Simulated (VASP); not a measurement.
# SrO in VASP: single point with r2SCAN

Aim: the single point of SrO with r2SCAN.

All numbers are computed with VASP 6.6.1; they aren't measurements. Logs are shortened: lines on timing, memory, paths and dates and some standing lists are left out, and cuts for length are marked.

## Step 1: The cell of the first run

The cell holds a slab with vacuum, 4 atoms: a = 3.629 Å, b = 3.629 Å, c = 14.445 Å, α = 90.00°, β = 90.00°, γ = 60.00°.

## Step 2: Single point, r2SCAN

Input file POSCAR:

```
SrO
1.0
    3.6292960000      0.0000000000      0.0000000000
    1.8146480000      3.1430625339      0.0000000000
    0.0000000000      0.0000000000     14.4449616628
Sr O
2 2
Direct
    0.3333333333      0.3333333333      0.4487138172
    0.0000000000      1.0000000000      0.6538585483
    0.0000000000      0.0000000000      0.3461414517
    0.6666666667      0.6666666667      0.5512861828
```

Input file INCAR.step1:

```
ALGO = Normal
DIPOL = 0.5 0.5 0.500
EDIFF = 1E-5
ENCUT = 580
GGA = PE
GGA_COMPAT = F
IDIPOL = 3
ISMEAR = 1
LASPH = T
LCHARG = F
LDIPOL = T
LREAL = F
LWAVE = T
NBANDS = 24
NELM = 120
NELMDL = -8
PREC = Accurate
SIGMA = 0.1
```

Input file INCAR.step2:

```
ALGO = Normal
DIPOL = 0.5 0.5 0.500
EDIFF = 1E-6
ENCUT = 580
GGA_COMPAT = F
IDIPOL = 3
ISIF = 2
ISMEAR = 1
ISTART = 1
LASPH = T
LCHARG = F
LDIPOL = T
LMIXTAU = T
LREAL = F
LWAVE = F
METAGGA = R2SCAN
NBANDS = 24
NELM = 120
PREC = Accurate
SIGMA = 0.1
```

Input file KPOINTS:

```
k-points
0
Gamma
  4 4 1
```

Potentials or basis: VASP PAW PBE potentials, release 64 (Sr_sv, O).

Command:

```bash
> cat potpaw_PBE.64/Sr_sv/POTCAR potpaw_PBE.64/O/POTCAR > POTCAR
> cp INCAR.step1 INCAR
> mpirun -np 1 vasp_std > vasp.out
> cp INCAR.step2 INCAR
> mpirun -np 1 vasp_std > vasp.out
```

OUTCAR:

```text
EDIFF = 1E-6
   ENCUT = 580
   ISIF = 2
   ISMEAR = 1
   ISTART = 1
   LASPH = T
   LREAL = F
   METAGGA = R2SCAN
   NELM = 120
   PREC = Accurate

 ion  position               nearest neighbor table
   1  0.333  0.333  0.449-   3 2.57   3 2.57   3 2.57   4 2.57   4 2.57   4 2.57   2 3.63   2 3.63
                             2 3.63
   2  0.000  0.000  0.654-   4 2.57   4 2.57   4 2.57   1 3.63   1 3.63   1 3.63
   3  0.000  0.000  0.346-   1 2.57   1 2.57   1 2.57
   4  0.667  0.667  0.551-   2 2.57   2 2.57   2 2.57   1 2.57   1 2.57   1 2.57

  LATTYP: Found a hexagonal cell.
 ALAT       =     3.6292960000
 C/A-ratio  =     3.9801001799

  Lattice vectors:

 A1 = (  -1.8146480000,  -3.1430625339,   0.0000000000)
 A2 = (   3.6292960000,   0.0000000000,   0.0000000000)
 A3 = (   0.0000000000,   0.0000000000,  14.4449616628)

Analysis of symmetry for initial positions (statically):
=====================================================================
 Subroutine PRICEL returns:
 Original cell was already a primitive cell.

 Routine SETGRP: Setting up the symmetry group for a
 hexagonal supercell.

 Subroutine GETGRP returns: Found  6 space group operations
 (whereof  6 operations were pure point group operations)
 out of a pool of 24 trial point group operations.

The static configuration has the point symmetry C_3v.

Analysis of symmetry for dynamics (positions and initial velocities):
=====================================================================
 Subroutine PRICEL returns:
 Original cell was already a primitive cell.

 Routine SETGRP: Setting up the symmetry group for a
 hexagonal supercell.

 Subroutine GETGRP returns: Found  6 space group operations
 (whereof  6 operations were pure point group operations)
 out of a pool of 24 trial point group operations.

The dynamic configuration has the point symmetry C_3v.

 Subroutine INISYM returns: Found  6 space group operations
 (whereof  6 operations are pure point group operations),
 and found     1 'primitive' translations

----------------------------------------------------------------------------------------

                                     Primitive cell

  volume of cell :     164.7752

  direct lattice vectors                    reciprocal lattice vectors
     3.629296000  0.000000000  0.000000000     0.275535531 -0.159080513  0.000000000
     1.814648000  3.143062534  0.000000000     0.000000000  0.318161026  0.000000000
     0.000000000  0.000000000 14.444961663     0.000000000  0.000000000  0.069228290

  length of vectors
     3.629296000  3.629296000 14.444961663     0.318161026  0.318161026  0.069228290

  position of ions in fractional coordinates (direct lattice)
     0.333333333  0.333333333  0.448713817
     0.000000000  0.000000000  0.653858548
     0.000000000  0.000000000  0.346141452
     0.666666667  0.666666667  0.551286183

  ion indices of the primitive-cell ions
   primitive index   ion index
                 1           1
                 2           2
                 3           3
                 4           4

----------------------------------------------------------------------------------------

 KPOINTS: k-points

Automatic generation of k-mesh.
 Grid dimensions read from file:
 generate k-points for:    4    4    1

 Generating k-lattice:

  Cartesian coordinates                     Fractional coordinates (reciprocal lattice)
     0.068883883 -0.039770128  0.000000000     0.250000000  0.000000000  0.000000000
     0.000000000  0.079540256  0.000000000     0.000000000  0.250000000  0.000000000
     0.000000000  0.000000000  0.069228290     0.000000000  0.000000000  1.000000000

  Length of vectors
     0.079540256  0.079540256  0.069228290

  Shift w.r.t. Gamma in fractional coordinates (k-lattice)
     0.000000000  0.000000000  0.000000000

 Subroutine IBZKPT returns following result:
 ===========================================

 Found      4 irreducible k-points:

 Following reciprocal coordinates:
            Coordinates               Weight
  0.000000  0.000000  0.000000      1.000000
  0.250000  0.000000  0.000000      6.000000
  0.500000  0.000000  0.000000      3.000000
  0.500000  0.250000  0.000000      6.000000
   k-points           NKPTS =      4   k-points in BZ     NKDIM =      4   number of bands    NBANDS=     24
   number of dos      NEDOS =    301   number of ions     NIONS =      4
   total plane-waves  NPLWV = 108000
   dimension x,y,z NGX =    30 NGY =   30 NGZ =  120
   dimension x,y,z NGXF=    60 NGYF=   60 NGZF=  240
   ions per type =               2   2
   NGX,Y,Z   is equivalent  to a cutoff of  13.74, 13.74, 13.81 a.u.
   NGXF,Y,Z  is equivalent  to a cutoff of  27.48, 27.48, 27.62 a.u.
 SYSTEM =  unknown system
   PREC   = accura    normal or accurate (medium, high low for compatibility)
   ISTART =      1    job   : 0-new  1-cont  2-samecut
   ICHARG =      0    charge: 1-file 2-atom 10-const
   ISPIN  =      1    spin polarized calculation?
   LNONCOLLINEAR =      F non collinear calculations
   LSORBIT =      F    spin-orbit coupling
   LASPH  =      T    aspherical Exc in radial PAW
   ENCUT  =  580.0 eV  42.63 Ry    6.53 a.u.   7.13  7.13 28.37*2*pi/ulx,y,z
   NELM   =    120;   NELMIN=  2; NELMDL=  0     # of ELM steps
   EDIFF  = 0.1E-05   stopping-criterion for ELM
   LREAL  =      F    real-space projection
   EDIFFG = 0.1E-04   stopping-criterion for IOM
   NSW    =      0    number of steps for IOM
   IBRION =     -1    ionic relax: 0-MD 1-quasi-New 2-CG
   NFREE  =      0    steps in history (QN), initial steepest desc. (CG)
   ISIF   =      2    stress and relaxation
   ISYM   =      2    0-nonsym 1-usesym 2-fastsym
   POTIM  = 0.5000    time-step for ionic-motion
   TEBEG  =    0.0;   TEEND  =   0.0 temperature during run
   PSTRESS=    0.0 pullay stress
   NELECT =      32.0000    total number of electrons
   NUPDOWN=      -1.0000    fix difference up-down
   EMIN   =  10.00;   EMAX   =-10.00  energy-range for DOS
   EFERMI =   0.00;   METHOD = LEGACY
   ISMEAR =     1;   SIGMA  =   0.10  broadening in eV -4-tet -1-fermi 0-gaus
   EFERMI_NEDOS =   21; number of points for ismear=-14 and -15
   IALGO  =     38    algorithm
   IMIX   =      4    mixing-type and parameters
     AMIX     =   0.40;   BMIX     =  1.00
     AMIX_MAG =   1.60;   BMIX_MAG =  1.00
  volume/ion in A,a.u.               =      41.19       277.99
  Fermi-wavevector in a.u.,A,eV,Ry     =   0.948042  1.791540 12.228692  0.898784
  Thomas-Fermi vector in A             =   2.076193
   LORBIT       =      0    0 simple, 1 ext, 2 COOP (PROOUT), +10 PAW based schemes
   METAGGA = R2SCAN    functional components
   LHFCALC =     F    Hartree Fock is set to
   AEXX    =    0.0000 exact exchange contribution
   IVDW    =     0    specifies the selected vdW correction
   LEPSILON=     F    determine dielectric tensor
   LRPA    =     F    only Hartree local field effects (RPA)
 non-spin polarized calculation
 Methfessel and Paxton  Order N= 1 SIGMA  =   0.10
  energy-cutoff  :      580.00
  volume of cell :      164.78
 maximum number of plane-waves:      5268
 NGX is ok and might be reduce to    30

 number of electron      31.9999995 magnetization

 dipolmoment           0.000000      0.000000     -0.343776 electrons x Angstroem

 Free energy of the ion-electron system (eV)
  ---------------------------------------------------
  ext. energy  EPLUGINS =         0.00000000
  ---------------------------------------------------
  free energy    TOTEN  =       -48.33757969 eV

  energy without entropy =      -48.32055799  energy(sigma->0) =      -48.33190579

 E-fermi :  -2.5297     XC(G=0):  -5.5840

 val. band max:       -2.5515973785   @ k =   0.5000   0.0000   0.0000
 cond. band min:      -2.5280665782   @ k =   0.2500   0.0000   0.0000
 fundamental gap:      0.0235308002
 Fermi energy:        -2.5297312810

 k-point     1 :       0.0000    0.0000    0.0000
  band No.  band energies     occupation
      1     -39.9469      2.00000
      2     -36.8916      2.00000
      3     -22.2944      2.00000
      4     -21.0615      2.00000
      5     -21.0615      2.00000
      6     -20.3916      2.00000
      7     -19.0038      2.00000
      8     -18.0251      2.00000
      9     -18.0251      2.00000
     10     -17.1419      2.00000
     11      -6.6334      2.00000
     12      -5.8164      2.00000
     13      -5.8164      2.00000
     14      -3.5860      2.00000
     15      -2.7964      2.00106
     16      -2.4966      0.47209
     17      -2.4966      0.47208
     18      -0.6112     -0.00000
     19       1.3760      0.00000
     20       1.3760      0.00000
     21       1.7425      0.00000
     22       3.1306      0.00000
     23       3.1770      0.00000
     24       3.4902      0.00000

 k-point     2 :       0.2500    0.0000    0.0000
  band No.  band energies     occupation
      1     -39.9052      2.00000
      2     -36.8456      2.00000
      3     -22.2974      2.00000
      4     -21.3718      2.00000
      5     -21.1470      2.00000
      6     -20.3823      2.00000
      7     -19.2207      2.00000
      8     -18.1184      2.00000
      9     -18.0059      2.00000
     10     -17.2679      2.00000
     11      -6.2867      2.00000
     12      -6.0700      2.00000
     13      -5.7963      2.00000
     14      -2.9831      2.00000
     15      -2.7031      2.03419
     16      -2.5622      1.51942
     17      -2.5281      0.97183
     18      -0.6279     -0.00000
     19       0.7589      0.00000
     20       2.0545      0.00000
     21       2.3717      0.00000
     22       2.9418      0.00000
     23       3.7571      0.00000
     24       3.8281      0.00000

 k-point     3 :       0.5000    0.0000    0.0000
  band No.  band energies     occupation
      1     -39.8630      2.00000
      2     -36.7989      2.00000
      3     -22.4746      2.00000
      4     -21.3204      2.00000
      5     -21.2304      2.00000
      6     -20.6301      2.00000
      7     -19.1387      2.00000
      8     -18.3269      2.00000
      9     -18.2089      2.00000
     10     -17.2593      2.00000
     11      -6.4711      2.00000
     12      -5.9113      2.00000
     13      -5.8121      2.00000
     14      -3.1326      2.00000
     15      -2.6342      2.05837
     16      -2.5516      1.36046
     17      -1.4586     -0.00000
     18      -1.1781     -0.00000
     19       0.7912      0.00000
     20       2.7118      0.00000
     21       3.2889      0.00000
     22       3.4935      0.00000
     23       4.7587      0.00000
     24       4.9225      0.00000

 k-point     4 :       0.5000    0.2500    0.0000
  band No.  band energies     occupation
      1     -39.8630      2.00000
      2     -36.7989      2.00000
      3     -22.3801      2.00000
      4     -21.4550      2.00000
      5     -21.2749      2.00000
      6     -20.5147      2.00000
      7     -19.2925      2.00000
      8     -18.3071      2.00000
      9     -18.0483      2.00000
     10     -17.3351      2.00000
     11      -6.2450      2.00000
     12      -5.9759      2.00000
     13      -5.8767      2.00000
     14      -3.0807      2.00000
     15      -2.6480      2.07033
     16      -2.5933      1.87061
     17      -1.4827     -0.00000
     18      -0.7837     -0.00000
     19       0.9953      0.00000
     20       1.9209      0.00000
     21       3.1925      0.00000
     22       3.3688      0.00000
     23       4.2918      0.00000
     24       5.1018      0.00000

------------------------ aborting loop because EDIFF is reached ----------------------------------------

 vacuum level on the upper side and lower side of the slab       (xc-potential included)        -1.915         2.334

  FORCE on cell =-STRESS in cart. coord.  units (eV):
  Direction    XX          YY          ZZ          XY          YZ          ZX
  --------------------------------------------------------------------------------------
  -------------------------------------------------------------------------------------
  Total        1.6937159      1.6937159     -2.6135893     -0.0000000      0.0000000      0.0000000
  in kB       16.4687008     16.4687008    -25.4130105     -0.0000000      0.0000000      0.0000000
  external PRESSURE =       2.5081304 kB  Pullay stress =       0.0000000 kB

 VOLUME and BASIS-vectors are now :
 -----------------------------------------------------------------------------
  energy-cutoff  :      580.00
  volume of cell :      164.78
      direct lattice vectors                 reciprocal lattice vectors
     3.629296000  0.000000000  0.000000000     0.275535531 -0.159080513  0.000000000
     1.814648000  3.143062534  0.000000000     0.000000000  0.318161026  0.000000000
     0.000000000  0.000000000 14.444961663     0.000000000  0.000000000  0.069228290

 POSITION                                       TOTAL-FORCE (eV/Angst)
 -----------------------------------------------------------------------------------
      1.81465      1.04769      6.48165        -0.000000      0.000000     -3.408820
      0.00000      0.00000      9.44496         0.000000      0.000000     -0.838365
      0.00000      0.00000      5.00000         0.000000      0.000000      2.176430
      3.62930      2.09538      7.96331        -0.000000     -0.000000      2.070756
 -----------------------------------------------------------------------------------
    total drift:                               -0.000000     -0.000000     -0.003570

  FREE ENERGIE OF THE ION-ELECTRON SYSTEM (eV)
  ---------------------------------------------------
  free  energy   TOTEN  =       -48.3375796889 eV

  energy  without entropy=      -48.3205579873  energy(sigma->0) =      -48.33190579

 vacuum level on the upper side and lower side of the slab         2.294         6.791
```

It took 3.4 min on 1 thread of Intel Xeon (Emerald Rapids), shared host; peak memory 0.36 GiB.

Results:

```yaml
Free_energy: -48.3376 eV
Largest_force: 3.409 eV/Å
Band_gap_on_the_k_mesh: zero (bands 16 and 17 overlap by 0.03 eV)
```

Forces in eV/Å, atoms in the order of the input:
```
Sr   0.000  0.000 -3.409
Sr   0.000  0.000 -0.838
O    0.000  0.000  2.176
O    0.000  0.000  2.071
```

Levels at points of the mesh, in eV from the Fermi level:
```csv
k point,band 14,band 15,band 16,band 17,band 18,band 19
"(0.00, 0.00, 0.00)",-1.06,-0.27,0.03,0.03,1.92,3.91
"(0.50, 0.00, 0.00)",-0.60,-0.10,-0.02,1.07,1.35,3.32
```

Caveat: the k points lie up to 0.50 Å⁻¹ apart; the PAW data sets were made with another functional, which shifts forces and pressure a little.

The gap in the log of VASP goes by the Fermi energy; the results here count the filled bands.